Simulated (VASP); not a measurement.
# SiRh12 in VASP: notebook

SiRh12 is run at these levels: PBE; tasks: single point.

Program: VASP 6.6.1. These are calculated values, not measurements. Logs are shortened: lines on timing, memory, paths and dates and some standing lists are left out, and cuts for length are marked.

## (1) The cell of the first run

The cell holds a slab with vacuum, 13 atoms: a = 5.417 Å, b = 5.417 Å, c = 19.174 Å, α = 90.00°, β = 90.00°, γ = 90.00°.

## (2) Single point, PBE

INCAR reads:

```
SYSTEM = SiRh12
ALGO = Normal
DIPOL = 0.5 0.5 0.320
EDIFF = 1E-6
ENCUT = 520
GGA = PE
IDIPOL = 3
ISIF = 2
ISMEAR = 0
LASPH = .True.
LCHARG = .False.
LDIPOL = .True.
LREAL = .False.
LWAVE = .False.
NBANDS = 104
NELM = 60
PREC = Accurate
SIGMA = 0.1
```

KPOINTS reads:

```
k-points
0
Gamma
  5 5 1
  0 0 0
```

POSCAR reads:

```
SiRh12
1.0
    5.4165863251      0.0000000000      0.0000000000
    0.0000000000      5.4165863251      0.0000000000
    0.0000000000      0.0000000000     19.1737394690
Rh Si
12 1
Direct
    0.2500000000      0.2500000000      0.2086186686
    0.2500000000      0.7500000000      0.2086186686
    0.7500000000      0.2500000000      0.2086186686
    0.7500000000      0.7500000000      0.2086186686
    0.0000000000      0.0000000000      0.3044995961
    0.0000000000      0.5000000000      0.3044995961
    0.5000000000      0.0000000000      0.3044995961
    0.5000000000      0.5000000000      0.3044995961
    0.2500000000      0.2500000000      0.4002213278
    0.2500000000      0.7500000000      0.4002213278
    0.7500000000      0.2500000000      0.4002213278
    0.7500000000      0.7500000000      0.4002213278
    0.2500000000      0.2500000000      0.5115951311
```

Potentials or basis: VASP PAW PBE potentials, release 64 (Rh_pv, Si).

Started as:

```console
$ cat potpaw_PBE.64/Rh_pv/POTCAR potpaw_PBE.64/Si/POTCAR > POTCAR
$ mpirun -np 1 vasp_std > vasp.out
```

OUTCAR:

```text
SYSTEM = SiRh12
   EDIFF = 1E-6
   ENCUT = 520
   GGA = PE
   ISIF = 2
   ISMEAR = 0
   LASPH = .True.
   LREAL = .False.
   NELM = 60
   PREC = Accurate

 ion  position               nearest neighbor table
   1  0.250  0.250  0.209-   5 2.65   6 2.65   7 2.65   8 2.65   2 2.71   3 2.71   2 2.71   3 2.71

   2  0.250  0.750  0.209-   5 2.65   6 2.65   7 2.65   8 2.65   1 2.71   4 2.71   1 2.71   4 2.71

   3  0.750  0.250  0.209-   5 2.65   6 2.65   7 2.65   8 2.65   1 2.71   4 2.71   4 2.71   1 2.71
[... 15 lines left out ...]
  11  0.750  0.250  0.400-   5 2.65   6 2.65   7 2.65   8 2.65   9 2.71  12 2.71  12 2.71   9 2.71

  12  0.750  0.750  0.400-   5 2.65   6 2.65   7 2.65   8 2.65  10 2.71  11 2.71  11 2.71  10 2.71

  13  0.250  0.250  0.512-   9 2.14

  LATTYP: Found a simple tetragonal cell.
 ALAT       =     5.4165863251
 C/A-ratio  =     3.5398197902

  Lattice vectors:

 A1 = (   5.4165863251,   0.0000000000,   0.0000000000)
 A2 = (   0.0000000000,   5.4165863251,   0.0000000000)
 A3 = (   0.0000000000,   0.0000000000,  19.1737394690)

Analysis of symmetry for initial positions (statically):
=====================================================================
 Subroutine PRICEL returns:
 Original cell was already a primitive cell.

 Routine SETGRP: Setting up the symmetry group for a
 simple tetragonal supercell.

 Subroutine GETGRP returns: Found  8 space group operations
 (whereof  2 operations were pure point group operations)
 out of a pool of 16 trial point group operations.

The static configuration has the point symmetry C_1h.
 The point group associated with its full space group is C_4v.

Analysis of symmetry for dynamics (positions and initial velocities):
=====================================================================
 Subroutine PRICEL returns:
 Original cell was already a primitive cell.

 Routine SETGRP: Setting up the symmetry group for a
 simple tetragonal supercell.

 Subroutine GETGRP returns: Found  8 space group operations
 (whereof  2 operations were pure point group operations)
 out of a pool of 16 trial point group operations.

The dynamic configuration has the point symmetry C_1h.
 The point group associated with its full space group is C_4v.

 Subroutine INISYM returns: Found  8 space group operations
 (whereof  2 operations are pure point group operations),
 and found     1 'primitive' translations

----------------------------------------------------------------------------------------

                                     Primitive cell

  volume of cell :     562.5462

  direct lattice vectors                    reciprocal lattice vectors
     5.416586325  0.000000000  0.000000000     0.184618123  0.000000000  0.000000000
     0.000000000  5.416586325  0.000000000     0.000000000  0.184618123  0.000000000
     0.000000000  0.000000000 19.173739469     0.000000000  0.000000000  0.052154667

  length of vectors
     5.416586325  5.416586325 19.173739469     0.184618123  0.184618123  0.052154667

  position of ions in fractional coordinates (direct lattice)
     0.250000000  0.250000000  0.208618669
     0.250000000  0.750000000  0.208618669
     0.750000000  0.250000000  0.208618669
     0.750000000  0.750000000  0.208618669
     0.000000000  0.000000000  0.304499596
     0.000000000  0.500000000  0.304499596
     0.500000000  0.000000000  0.304499596
     0.500000000  0.500000000  0.304499596
     0.250000000  0.250000000  0.400221328
     0.250000000  0.750000000  0.400221328
     0.750000000  0.250000000  0.400221328
     0.750000000  0.750000000  0.400221328
     0.250000000  0.250000000  0.511595131

  ion indices of the primitive-cell ions
   primitive index   ion index
                 1           1
                 2           2
                 3           3
                 4           4
                 5           5
                 6           6
                 7           7
                 8           8
                 9           9
                10          10
                11          11
                12          12
                13          13

----------------------------------------------------------------------------------------

 KPOINTS: k-points

Automatic generation of k-mesh.
 Grid dimensions read from file:
 generate k-points for:    5    5    1

 Generating k-lattice:

  Cartesian coordinates                     Fractional coordinates (reciprocal lattice)
     0.036923625  0.000000000  0.000000000     0.200000000  0.000000000  0.000000000
     0.000000000  0.036923625  0.000000000     0.000000000  0.200000000  0.000000000
     0.000000000  0.000000000  0.052154667     0.000000000  0.000000000  1.000000000

  Length of vectors
     0.036923625  0.036923625  0.052154667

  Shift w.r.t. Gamma in fractional coordinates (k-lattice)
     0.000000000  0.000000000  0.000000000

 Subroutine IBZKPT returns following result:
 ===========================================

 Found      6 irreducible k-points:

 Following reciprocal coordinates:
            Coordinates               Weight
  0.000000  0.000000  0.000000      1.000000
  0.200000  0.000000  0.000000      4.000000
  0.400000  0.000000  0.000000      4.000000
  0.200000  0.200000  0.000000      4.000000
  0.400000  0.200000  0.000000      8.000000
  0.400000  0.400000  0.000000      4.000000
   k-points           NKPTS =      6   k-points in BZ     NKDIM =      6   number of bands    NBANDS=    104
   number of dos      NEDOS =    301   number of ions     NIONS =     13
   total plane-waves  NPLWV = 230400
   dimension x,y,z NGX =    40 NGY =   40 NGZ =  144
   dimension x,y,z NGXF=    80 NGYF=   80 NGZF=  288
   ions per type =              12   1
   NGX,Y,Z   is equivalent  to a cutoff of  12.28, 12.28, 12.49 a.u.
   NGXF,Y,Z  is equivalent  to a cutoff of  24.55, 24.55, 24.97 a.u.
 SYSTEM =  SiRh12
   PREC   = accura    normal or accurate (medium, high low for compatibility)
   ISTART =      0    job   : 0-new  1-cont  2-samecut
   ICHARG =      2    charge: 1-file 2-atom 10-const
   ISPIN  =      1    spin polarized calculation?
   LNONCOLLINEAR =      F non collinear calculations
   LSORBIT =      F    spin-orbit coupling
   LASPH  =      T    aspherical Exc in radial PAW
   ENCUT  =  520.0 eV  38.22 Ry    6.18 a.u.  10.07 10.07 35.65*2*pi/ulx,y,z
   NELM   =     60;   NELMIN=  2; NELMDL= -5     # of ELM steps
   EDIFF  = 0.1E-05   stopping-criterion for ELM
   LREAL  =      F    real-space projection
   EDIFFG = 0.1E-04   stopping-criterion for IOM
   NSW    =      0    number of steps for IOM
   IBRION =     -1    ionic relax: 0-MD 1-quasi-New 2-CG
   NFREE  =      0    steps in history (QN), initial steepest desc. (CG)
   ISIF   =      2    stress and relaxation
   ISYM   =      2    0-nonsym 1-usesym 2-fastsym
   POTIM  = 0.5000    time-step for ionic-motion
   TEBEG  =    0.0;   TEEND  =   0.0 temperature during run
   PSTRESS=    0.0 pullay stress
   NELECT =     184.0000    total number of electrons
   NUPDOWN=      -1.0000    fix difference up-down
   EMIN   =  10.00;   EMAX   =-10.00  energy-range for DOS
   EFERMI =   0.00;   METHOD = LEGACY
   ISMEAR =     0;   SIGMA  =   0.10  broadening in eV -4-tet -1-fermi 0-gaus
   EFERMI_NEDOS =   21; number of points for ismear=-14 and -15
   IALGO  =     38    algorithm
   IMIX   =      4    mixing-type and parameters
     AMIX     =   0.40;   BMIX     =  1.00
     AMIX_MAG =   1.60;   BMIX_MAG =  1.00
  volume/ion in A,a.u.               =      43.27       292.02
  Fermi-wavevector in a.u.,A,eV,Ry     =   1.127963  2.131540 17.310689  1.272300
  Thomas-Fermi vector in A             =   2.264651
   LORBIT       =      0    0 simple, 1 ext, 2 COOP (PROOUT), +10 PAW based schemes
   GGA     = PE    functional components
   LHFCALC =     F    Hartree Fock is set to
   AEXX    =    0.0000 exact exchange contribution
   IVDW    =     0    specifies the selected vdW correction
   LEPSILON=     F    determine dielectric tensor
   LRPA    =     F    only Hartree local field effects (RPA)
 non-spin polarized calculation
 Gauss-broadening in eV      SIGMA  =   0.10
  energy-cutoff  :      520.00
  volume of cell :      562.55
 maximum number of plane-waves:     15180
   NGX = 21   NGY = 21   NGZ = 71

 number of electron     184.0000093 magnetization

 dipolmoment           0.000000      0.000000     -0.058456 electrons x Angstroem

 Free energy of the ion-electron system (eV)
  ---------------------------------------------------
  ext. energy  EPLUGINS =         0.00000000
  ---------------------------------------------------
  free energy    TOTEN  =       -83.85068908 eV

  energy without entropy =      -83.76356315  energy(sigma->0) =      -83.80712612

 E-fermi :   0.4906     XC(G=0):  -5.5889

 val. band max:        0.4712326385   @ k =   0.4000   0.0000   0.0000
 cond. band min:       0.5457366988   @ k =   0.4000   0.2000   0.0000
 fundamental gap:      0.0745040604
 Fermi energy:         0.4906442583

 k-point     1 :       0.0000    0.0000    0.0000
  band No.  band energies     occupation
      1     -46.5560      2.00000
      2     -46.4904      2.00000
      3     -46.4540      2.00000
      4     -46.4540      2.00000
      5     -46.3937      2.00000
      6     -46.3412      2.00000
[... 631 lines left out ...]
    103       1.6089      0.00000
    104       1.8559      0.00000

------------------------ aborting loop because EDIFF is reached ----------------------------------------

 vacuum level on the upper side and lower side of the slab       (xc-potential included)        -0.360         0.051

  FORCE on cell =-STRESS in cart. coord.  units (eV):
  Direction    XX          YY          ZZ          XY          YZ          ZX
  --------------------------------------------------------------------------------------
  -------------------------------------------------------------------------------------
  Total       -6.4351814     -6.4351814      1.2152045      0.0000000      0.0000000      0.0000000
  in kB      -18.3279216    -18.3279216      3.4610016      0.0000000      0.0000000      0.0000000
  external PRESSURE =     -11.0649472 kB  Pullay stress =       0.0000000 kB

 VOLUME and BASIS-vectors are now :
 -----------------------------------------------------------------------------
  energy-cutoff  :      520.00
  volume of cell :      562.55
      direct lattice vectors                 reciprocal lattice vectors
     5.416586325  0.000000000  0.000000000     0.184618123  0.000000000  0.000000000
     0.000000000  5.416586325  0.000000000     0.000000000  0.184618123  0.000000000
     0.000000000  0.000000000 19.173739469     0.000000000  0.000000000  0.052154667

 POSITION                                       TOTAL-FORCE (eV/Angst)
 -----------------------------------------------------------------------------------
      1.35415      1.35415      4.00000         0.000000      0.000000      0.033359
      1.35415      4.06244      4.00000         0.000000      0.000000     -0.019025
      4.06244      1.35415      4.00000         0.000000      0.000000     -0.019025
      4.06244      4.06244      4.00000         0.000000      0.000000     -0.338781
      0.00000      0.00000      5.83840        -0.009716     -0.009716      0.008510
      0.00000      2.70829      5.83840        -0.009716      0.009716      0.008510
      2.70829      0.00000      5.83840         0.009716     -0.009716      0.008510
      2.70829      2.70829      5.83840         0.009716      0.009716      0.008510
      1.35415      1.35415      7.67374         0.000000      0.000000     -0.476572
      1.35415      4.06244      7.67374         0.000000      0.000000      0.387112
      4.06244      1.35415      7.67374         0.000000      0.000000      0.387112
      4.06244      4.06244      7.67374         0.000000      0.000000     -0.049225
      1.35415      1.35415      9.80919         0.000000      0.000000      0.061006
 -----------------------------------------------------------------------------------
    total drift:                                0.000000      0.000000      0.000915

  FREE ENERGIE OF THE ION-ELECTRON SYSTEM (eV)
  ---------------------------------------------------
  free  energy   TOTEN  =       -83.8506890836 eV

  energy  without entropy=      -83.7635631545  energy(sigma->0) =      -83.80712612

 vacuum level on the upper side and lower side of the slab         4.919         5.346
```

It took 15 min on 1 thread of Intel Xeon Platinum 8124M at 3.00GHz (Skylake/Cascade Lake), shared host; peak memory 0.63 GiB.

What came out:

```yaml
Free_energy: -83.8507 eV
Largest_force: 0.477 eV/Å
Band_gap_on_the_k_mesh: zero (bands 92 and 93 overlap by 0.77 eV)
```

Forces in eV/Å, atoms in the order of the input:
```
Rh   0.000  0.000  0.033
Rh   0.000  0.000 -0.019
Rh   0.000  0.000 -0.019
Rh   0.000  0.000 -0.339
Rh  -0.010 -0.010  0.009
Rh  -0.010  0.010  0.009
Rh   0.010 -0.010  0.009
Rh   0.010  0.010  0.009
Rh   0.000  0.000 -0.477
Rh   0.000  0.000  0.387
Rh   0.000  0.000  0.387
Rh   0.000  0.000 -0.049
Si   0.000  0.000  0.061
```

Levels at points of the mesh, in eV from the Fermi level:
```
           k point  band 87  band 88  band 89  band 90  band 91  band 92  band 93  band 94  band 95  band 96
(0.00, 0.00, 0.00)     0.07     0.19     0.26     0.34     0.36     0.43     0.51     0.51     0.66     0.66
```

## (3) Single point, PBE

INCAR reads:

```
SYSTEM = SiRh12
ALGO     = Normal         ! electronic algorithm
DIPOL    = 0.5 0.5 0.317
EDIFF    = 1E-6           ! SCF threshold, eV
ENCUT    = 520            ! plane-wave cutoff, eV
GGA      = PE             ! functional
IDIPOL   = 3            
ISIF     = 2              ! what is computed and relaxed
ISMEAR   = 0              ! smearing method
LASPH    = .TRUE.         ! aspherical terms in the spheres
LCHARG   = .FALSE.        ! write CHGCAR
LDIPOL   = .TRUE.       
LREAL    = .FALSE.        ! projectors in reciprocal space
LWAVE    = .FALSE.        ! write WAVECAR
NBANDS   = 104            ! bands
NELM     = 60             ! most SCF steps
PREC     = Accurate       ! precision mode
SIGMA    = 0.1            ! smearing width, eV
```

KPOINTS reads:

```
k-points
0
G
  5 5 1
  0 0 0
```

POSCAR: that of step 2 with these lines changed.

```diff
@@ -20,2 +20,2 @@
     0.7500000000      0.7500000000      0.4002213278
-    0.2500000000      0.2500000000      0.5115951311
+    0.5000000000      0.5000000000      0.4711728991
```

Potentials or basis: VASP PAW PBE potentials, release 64 (Rh_pv, Si).

Started as:

```console
$ cat potpaw_PBE.64/Rh_pv/POTCAR potpaw_PBE.64/Si/POTCAR > POTCAR
$ mpirun -np 1 vasp_std > vasp.out
```

OUTCAR:

```text
SYSTEM = SiRh12
   EDIFF = 1E-6
   ENCUT = 520
   GGA = PE
   ISIF = 2
   ISMEAR = 0
   LASPH = .TRUE.
   LREAL = .FALSE.
   NELM = 60
   PREC = Accurate

 ion  position               nearest neighbor table
   1  0.250  0.250  0.209-   5 2.65   6 2.65   7 2.65   8 2.65   2 2.71   3 2.71   2 2.71   3 2.71

   2  0.250  0.750  0.209-   5 2.65   6 2.65   7 2.65   8 2.65   1 2.71   4 2.71   1 2.71   4 2.71

   3  0.750  0.250  0.209-   5 2.65   6 2.65   7 2.65   8 2.65   1 2.71   4 2.71   4 2.71   1 2.71

   4  0.750  0.750  0.209-   5 2.65   6 2.65   7 2.65   8 2.65   2 2.71   3 2.71   3 2.71   2 2.71

   5  0.000  0.000  0.304-   9 2.65  10 2.65  11 2.65  12 2.65   1 2.65   2 2.65   3 2.65   4 2.65
[... 875 lines left out ...]
     0.000000000  5.416586325  0.000000000     0.000000000  0.184618123  0.000000000
     0.000000000  0.000000000 19.173739469     0.000000000  0.000000000  0.052154667

 POSITION                                       TOTAL-FORCE (eV/Angst)
 -----------------------------------------------------------------------------------
      1.35415      1.35415      4.00000         0.016367      0.016367      0.006177
      1.35415      4.06244      4.00000         0.016367     -0.016367      0.006177
      4.06244      1.35415      4.00000        -0.016367      0.016367      0.006177
      4.06244      4.06244      4.00000        -0.016367     -0.016367      0.006177
      0.00000      0.00000      5.83840        -0.000000     -0.000000     -0.823687
      0.00000      2.70829      5.83840        -0.000000     -0.000000     -0.263112
      2.70829      0.00000      5.83840        -0.000000      0.000000     -0.263112
      2.70829      2.70829      5.83840        -0.000000     -0.000000     -0.328538
      1.35415      1.35415      7.67374        -0.258061     -0.258061      0.401778
      1.35415      4.06244      7.67374        -0.258061      0.258061      0.401778
      4.06244      1.35415      7.67374         0.258061     -0.258061      0.401778
      4.06244      4.06244      7.67374         0.258061      0.258061      0.401778
      2.70829      2.70829      9.03415        -0.000000      0.000000      0.046627
 -----------------------------------------------------------------------------------
    total drift:                               -0.000000      0.000000     -0.000627

  FREE ENERGIE OF THE ION-ELECTRON SYSTEM (eV)
  ---------------------------------------------------
  free  energy   TOTEN  =       -85.9138573832 eV

  energy  without entropy=      -85.8195256842  energy(sigma->0) =      -85.86669153

 vacuum level on the upper side and lower side of the slab         5.223         5.226
```

stdout:

```text
POSCAR found type information on POSCAR RhSi
 POSCAR found :  2 types and      13 ions
 scaLAPACK will be used
 LDA part: xc-table for (Slater+PW92), standard interpolation
 POSCAR, INCAR and KPOINTS ok, starting setup
 FFT: planning ... GRIDC
 FFT: planning ... GRID_SOFT
 FFT: planning ... GRID
 WAVECAR not read
 entering main loop
```

Run time: 14 min. Hardware: 1 thread of Intel Xeon Platinum 8124M at 3.00GHz (Skylake/Cascade Lake), shared host; peak memory 0.63 GiB.

What came out:

```yaml
Free_energy: -85.9139 eV
Largest_force: 0.824 eV/Å
Band_gap_on_the_k_mesh: zero (bands 92 and 93 overlap by 0.88 eV)
```

Forces on the atoms (eV/Å):
```
Rh   0.016  0.016  0.006
Rh   0.016 -0.016  0.006
Rh  -0.016  0.016  0.006
Rh  -0.016 -0.016  0.006
Rh   0.000  0.000 -0.824
Rh   0.000  0.000 -0.263
Rh   0.000  0.000 -0.263
Rh   0.000  0.000 -0.329
Rh  -0.258 -0.258  0.402
Rh  -0.258  0.258  0.402
Rh   0.258 -0.258  0.402
Rh   0.258  0.258  0.402
Si   0.000  0.000  0.047
```

Levels at points of the mesh, in eV from the Fermi level:
```csv
k point,band 89,band 90,band 91,band 92,band 93,band 94
"(0.00, 0.00, 0.00)",0.21,0.27,0.27,0.45,0.53,0.58
```

The gap in the log of VASP goes by the Fermi energy; the results here count the filled bands.